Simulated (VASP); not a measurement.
# Ca2TaO4 (P6/mmm) in VASP: single point with PBE

Aim: the single point of Ca2TaO4 with PBE.

Program: VASP 6.6.1. These are calculated values, not measurements. Logs are shortened: lines on timing, memory, paths and dates and some standing lists are left out, and cuts for length are marked.

**1. The cell of the first run**

Symmetry: P6/mmm, No. 191, hexagonal system. The conventional cell has a = 4.004 Å, b = 4.004 Å, c = 6.234 Å, α = 90.00°, β = 90.00°, γ = 120.00°. Within 3.2 Å of Ca (site symmetry -6m2) lie 3 Ca at 2.31 Å and 8 O at 2.58 to 3.12 Å. Within 2.6 Å of Ta (site symmetry 6/mmm) lie 8 O at 1.97 to 2.31 Å. O (site symmetry 6mm) has 1 Ta at 1.97 Å and 1 O at 2.29 Å and 6 Ca at 2.58 Å within 2.6 Å. Within 3.2 Å of O (site symmetry -6m2) lie 3 Ta at 2.31 Å and 9 O at 2.31 to 3.04 Å and 2 Ca at 3.12 Å.

The cell was generated, and may not be a known phase.

**2. Single point, PBE**

INCAR reads:

```
PREC = Accurate
ENCUT = 600
EDIFF = 1E-6
ISMEAR = 0
SIGMA = 0.15
LREAL = False
LASPH = True
NELM = 120
ALGO = Normal
ISIF = 2
LWAVE = False
LCHARG = True
GGA = PE
LELF = True
LVHAR = True
NBANDS = 36
GGA_COMPAT = False
```

KPOINTS reads:

```
regular mesh
0
Gamma
  3 3 3
```

POSCAR reads:

```
Ca2TaO4
1.0
    4.0036676325      0.0000000021      0.0000000000
   -2.0018338180      3.4672778770      0.0000000000
    0.0000000000      0.0000000000      6.2340152842
Ca Ta O
2 1 4
Direct
    0.3333333333      0.6666666667      0.0000000000
    0.6666666667      0.3333333333      0.0000000000
    0.0000000000      0.0000000000      0.5000000000
    0.0000000000      0.0000000000      0.8159514444
    0.0000000000      0.0000000000      0.1840485556
    0.3333333333      0.6666666667      0.5000000000
    0.6666666667      0.3333333333      0.5000000000
```

Potentials or basis: VASP PAW PBE potentials, release 64 (Ca_sv, Ta_pv, O).

On the command line:

```sh
cat potpaw_PBE.64/Ca_sv/POTCAR potpaw_PBE.64/Ta_pv/POTCAR potpaw_PBE.64/O/POTCAR > POTCAR
mpirun -np 1 vasp_std > vasp.out
```

OUTCAR:

```text
PREC = Accurate
   ENCUT = 600
   EDIFF = 1E-6
   ISMEAR = 0
   LREAL = False
   LASPH = True
   NELM = 120
   ISIF = 2
   GGA = PE

 ion  position               nearest neighbor table
   1  0.333  0.667  0.000-   2 2.31   2 2.31   2 2.31
   2  0.667  0.333  0.000-   1 2.31   1 2.31   1 2.31
   3  0.000  0.000  0.500-   4 1.97   5 1.97   6 2.31   7 2.31   6 2.31   7 2.31   7 2.31   6 2.31

   4  0.000  0.000  0.816-   3 1.97
   5  0.000  0.000  0.184-   3 1.97
   6  0.333  0.667  0.500-   3 2.31   3 2.31   3 2.31
   7  0.667  0.333  0.500-   3 2.31   3 2.31   3 2.31

  LATTYP: Found a hexagonal cell.
 ALAT       =     4.0036676325
 C/A-ratio  =     1.5570761253

  Lattice vectors:

 A1 = (   4.0036676325,   0.0000000021,   0.0000000000)
 A2 = (  -2.0018338180,   3.4672778770,   0.0000000000)
 A3 = (   0.0000000000,   0.0000000000,   6.2340152842)

Analysis of symmetry for initial positions (statically):
=====================================================================
 Subroutine PRICEL returns:
 Original cell was already a primitive cell.

 Routine SETGRP: Setting up the symmetry group for a
 hexagonal supercell.

 Subroutine GETGRP returns: Found 24 space group operations
 (whereof 24 operations were pure point group operations)
 out of a pool of 24 trial point group operations.

The static configuration has the point symmetry D_6h.

Analysis of symmetry for dynamics (positions and initial velocities):
=====================================================================
 Subroutine PRICEL returns:
 Original cell was already a primitive cell.

 Routine SETGRP: Setting up the symmetry group for a
 hexagonal supercell.

 Subroutine GETGRP returns: Found 24 space group operations
 (whereof 24 operations were pure point group operations)
 out of a pool of 24 trial point group operations.

The dynamic configuration has the point symmetry D_6h.

 Subroutine INISYM returns: Found 24 space group operations
 (whereof 24 operations are pure point group operations),
 and found     1 'primitive' translations

----------------------------------------------------------------------------------------

                                     Primitive cell

  volume of cell :      86.5395

  direct lattice vectors                    reciprocal lattice vectors
     4.003667633  0.000000002  0.000000000     0.249770983  0.144205344  0.000000000
    -2.001833818  3.467277877  0.000000000    -0.000000000  0.288410688  0.000000000
     0.000000000  0.000000000  6.234015284     0.000000000  0.000000000  0.160410258

  length of vectors
     4.003667633  4.003667632  6.234015284     0.288410688  0.288410688  0.160410258

  position of ions in fractional coordinates (direct lattice)
     0.333333333  0.666666667  0.000000000
     0.666666667  0.333333333  0.000000000
     0.000000000  0.000000000  0.500000000
     0.000000000  0.000000000  0.815951444
     0.000000000  0.000000000  0.184048556
     0.333333333  0.666666667  0.500000000
     0.666666667  0.333333333  0.500000000

  ion indices of the primitive-cell ions
   primitive index   ion index
                 1           1
                 2           2
                 3           3
                 4           4
                 5           5
                 6           6
                 7           7

----------------------------------------------------------------------------------------

 KPOINTS: regular mesh

Automatic generation of k-mesh.
 Grid dimensions read from file:
 generate k-points for:    3    3    3

 Generating k-lattice:

  Cartesian coordinates                     Fractional coordinates (reciprocal lattice)
     0.083256994  0.048068448  0.000000000     0.333333333  0.000000000  0.000000000
    -0.000000000  0.096136896  0.000000000     0.000000000  0.333333333  0.000000000
     0.000000000  0.000000000  0.053470086     0.000000000  0.000000000  0.333333333

  Length of vectors
     0.096136896  0.096136896  0.053470086

  Shift w.r.t. Gamma in fractional coordinates (k-lattice)
     0.000000000  0.000000000  0.000000000

 Subroutine IBZKPT returns following result:
 ===========================================

 Found      6 irreducible k-points:

 Following reciprocal coordinates:
            Coordinates               Weight
  0.000000  0.000000  0.000000      1.000000
  0.333333  0.000000  0.000000      6.000000
  0.333333  0.333333  0.000000      2.000000
  0.000000  0.000000  0.333333      2.000000
  0.333333  0.000000  0.333333     12.000000
  0.333333  0.333333  0.333333      4.000000
   k-points           NKPTS =      6   k-points in BZ     NKDIM =      6   number of bands    NBANDS=     36
   number of dos      NEDOS =    301   number of ions     NIONS =      7
   total plane-waves  NPLWV =  51200
   dimension x,y,z NGX =    32 NGY =   32 NGZ =   50
   dimension x,y,z NGXF=    64 NGYF=   64 NGZF=  100
   ions per type =               2   1   4
   NGX,Y,Z   is equivalent  to a cutoff of  13.29, 13.29, 13.33 a.u.
   NGXF,Y,Z  is equivalent  to a cutoff of  26.57, 26.57, 26.67 a.u.
 SYSTEM =  unknown system
   PREC   = accura    normal or accurate (medium, high low for compatibility)
   ISTART =      0    job   : 0-new  1-cont  2-samecut
   ICHARG =      2    charge: 1-file 2-atom 10-const
   ISPIN  =      1    spin polarized calculation?
   LNONCOLLINEAR =      F non collinear calculations
   LSORBIT =      F    spin-orbit coupling
   LASPH  =      T    aspherical Exc in radial PAW
   ENCUT  =  600.0 eV  44.10 Ry    6.64 a.u.   8.00  8.00 12.45*2*pi/ulx,y,z
   NELM   =    120;   NELMIN=  2; NELMDL= -5     # of ELM steps
   EDIFF  = 0.1E-05   stopping-criterion for ELM
   LREAL  =      F    real-space projection
   EDIFFG = 0.1E-04   stopping-criterion for IOM
   NSW    =      0    number of steps for IOM
   IBRION =     -1    ionic relax: 0-MD 1-quasi-New 2-CG
   NFREE  =      0    steps in history (QN), initial steepest desc. (CG)
   ISIF   =      2    stress and relaxation
   ISYM   =      2    0-nonsym 1-usesym 2-fastsym
   POTIM  = 0.5000    time-step for ionic-motion
   TEBEG  =    0.0;   TEEND  =   0.0 temperature during run
   PSTRESS=    0.0 pullay stress
   NELECT =      55.0000    total number of electrons
   NUPDOWN=      -1.0000    fix difference up-down
   EMIN   =  10.00;   EMAX   =-10.00  energy-range for DOS
   EFERMI =   0.00;   METHOD = LEGACY
   ISMEAR =     0;   SIGMA  =   0.15  broadening in eV -4-tet -1-fermi 0-gaus
   EFERMI_NEDOS =   21; number of points for ismear=-14 and -15
   IALGO  =     38    algorithm
   IMIX   =      4    mixing-type and parameters
     AMIX     =   0.40;   BMIX     =  1.00
     AMIX_MAG =   1.60;   BMIX_MAG =  1.00
  volume/ion in A,a.u.               =      12.36        83.43
  Fermi-wavevector in a.u.,A,eV,Ry     =   1.407530  2.659845 26.955042  1.981140
  Thomas-Fermi vector in A             =   2.529780
   LORBIT       =      0    0 simple, 1 ext, 2 COOP (PROOUT), +10 PAW based schemes
   GGA     = PE    functional components
   LHFCALC =     F    Hartree Fock is set to
   AEXX    =    0.0000 exact exchange contribution
   IVDW    =     0    specifies the selected vdW correction
   LEPSILON=     F    determine dielectric tensor
   LRPA    =     F    only Hartree local field effects (RPA)
 non-spin polarized calculation
 Gauss-broadening in eV      SIGMA  =   0.15
  energy-cutoff  :      600.00
  volume of cell :       86.54
 maximum number of plane-waves:      2916
 NGX is ok and might be reduce to    32

 number of electron      55.0000001 magnetization

 Free energy of the ion-electron system (eV)
  ---------------------------------------------------
  ext. energy  EPLUGINS =         0.00000000
  ---------------------------------------------------
  free energy    TOTEN  =       -45.15658988 eV

  energy without entropy =      -45.08351118  energy(sigma->0) =      -45.12005053

 E-fermi :   6.4332     XC(G=0): -11.2064

 val. band max:        6.4068863988   @ k =   0.3333   0.3333   0.0000
 cond. band min:       6.4738074470   @ k =   0.3333   0.0000   0.0000
 fundamental gap:      0.0669210482
 Fermi energy:         6.4332039164

 k-point     1 :       0.0000    0.0000    0.0000
  band No.  band energies     occupation
      1     -37.2440      2.00000
      2     -35.5114      2.00000
      3     -30.7517      2.00000
      4     -30.3359      2.00000
      5     -30.3359      2.00000
      6     -19.1610      2.00000
[... 28 lines left out ...]
     35       9.4384      0.00000
     36       9.8054      0.00000

 k-point     2 :       0.3333    0.0000    0.0000
  band No.  band energies     occupation
      1     -36.9113      2.00000
      2     -35.9177      2.00000
      3     -30.7487      2.00000
      4     -30.3795      2.00000
      5     -30.3444      2.00000
      6     -19.4138      2.00000
[... 28 lines left out ...]
     35       9.0129      0.00000
     36       9.6958      0.00000

 k-point     3 :       0.3333    0.3333    0.0000
  band No.  band energies     occupation
      1     -36.4323      2.00000
      2     -36.4323      2.00000
      3     -30.7472      2.00000
      4     -30.3749      2.00000
      5     -30.3749      2.00000
      6     -19.8031      2.00000
[... 28 lines left out ...]
     35       8.0402      0.00000
     36       9.1297      0.00000

 k-point     4 :       0.0000    0.0000    0.3333
  band No.  band energies     occupation
      1     -37.2441      2.00000
      2     -35.5114      2.00000
      3     -30.7515      2.00000
      4     -30.3359      2.00000
      5     -30.3359      2.00000
      6     -19.1610      2.00000
[... 28 lines left out ...]
     35       9.4274      0.00000
     36      10.0613      0.00000

 k-point     5 :       0.3333    0.0000    0.3333
  band No.  band energies     occupation
      1     -36.9113      2.00000
      2     -35.9177      2.00000
      3     -30.7489      2.00000
      4     -30.3796      2.00000
      5     -30.3444      2.00000
      6     -19.4139      2.00000
[... 28 lines left out ...]
     35       9.1455      0.00000
     36       9.8658      0.00000

 k-point     6 :       0.3333    0.3333    0.3333
  band No.  band energies     occupation
      1     -36.4323      2.00000
      2     -36.4323      2.00000
      3     -30.7476      2.00000
      4     -30.3750      2.00000
      5     -30.3750      2.00000
      6     -19.7952      2.00000
[... 28 lines left out ...]
     35       8.1818      0.00000
     36       9.5065      0.00000

------------------------ aborting loop because EDIFF is reached ----------------------------------------

  FORCE on cell =-STRESS in cart. coord.  units (eV):
  Direction    XX          YY          ZZ          XY          YZ          ZX
  --------------------------------------------------------------------------------------
  -------------------------------------------------------------------------------------
  Total        0.3911969      0.3911969      0.2505562      0.0000000      0.0000000      0.0000000
  in kB        7.2425502      7.2425502      4.6387533      0.0000000      0.0000000      0.0000000
  external PRESSURE =       6.3746179 kB  Pullay stress =       0.0000000 kB

 VOLUME and BASIS-vectors are now :
 -----------------------------------------------------------------------------
  energy-cutoff  :      600.00
  volume of cell :       86.54
      direct lattice vectors                 reciprocal lattice vectors
     4.003667633  0.000000002  0.000000000     0.249770983  0.144205344  0.000000000
    -2.001833818  3.467277877  0.000000000    -0.000000000  0.288410688  0.000000000
     0.000000000  0.000000000  6.234015284     0.000000000  0.000000000  0.160410258

 POSITION                                       TOTAL-FORCE (eV/Angst)
 -----------------------------------------------------------------------------------
     -0.00000      2.31152      0.00000         0.000000     -0.000000     -0.000000
      2.00183      1.15576      0.00000        -0.000000      0.000000      0.000000
      0.00000      0.00000      3.11701        -0.000000     -0.000000      0.000000
      0.00000      0.00000      5.08665        -0.000000     -0.000000      0.077746
      0.00000      0.00000      1.14736        -0.000000      0.000000     -0.077746
     -0.00000      2.31152      3.11701        -0.000000     -0.000000     -0.000000
      2.00183      1.15576      3.11701        -0.000000     -0.000000      0.000000
 -----------------------------------------------------------------------------------
    total drift:                               -0.000000      0.000000     -0.000000

  FREE ENERGIE OF THE ION-ELECTRON SYSTEM (eV)
  ---------------------------------------------------
  free  energy   TOTEN  =       -45.1565898776 eV

  energy  without entropy=      -45.0835111820  energy(sigma->0) =      -45.12005053
```

Wall time 32 s (1 thread of Intel Xeon 8481C, shared host); peak memory 0.23 GiB.

What came out:

```
Free energy            : -45.1566 eV
Pressure               : 0.6 GPa
Largest force          : 0.078 eV/Å
Band gap on the k mesh : zero (an odd number of electrons rules out a gap without spin polarisation)
```

Forces in eV/Å, atoms in the order of the input:
```
Ca   0.000  0.000  0.000
Ca   0.000  0.000  0.000
Ta   0.000  0.000  0.000
O    0.000  0.000  0.078
O    0.000  0.000 -0.078
O    0.000  0.000  0.000
O    0.000  0.000  0.000
```

Caveat: the k points lie up to 0.60 Å⁻¹ apart, too coarse for converged energies and pressures of a metal; spin-orbit coupling is left out, which moves the levels of the heavy elements; an odd number of electrons without spin polarisation forces a metal; a magnetic or distorted state may lie lower.

The gap in the log of VASP goes by the Fermi energy; the results here count the filled bands.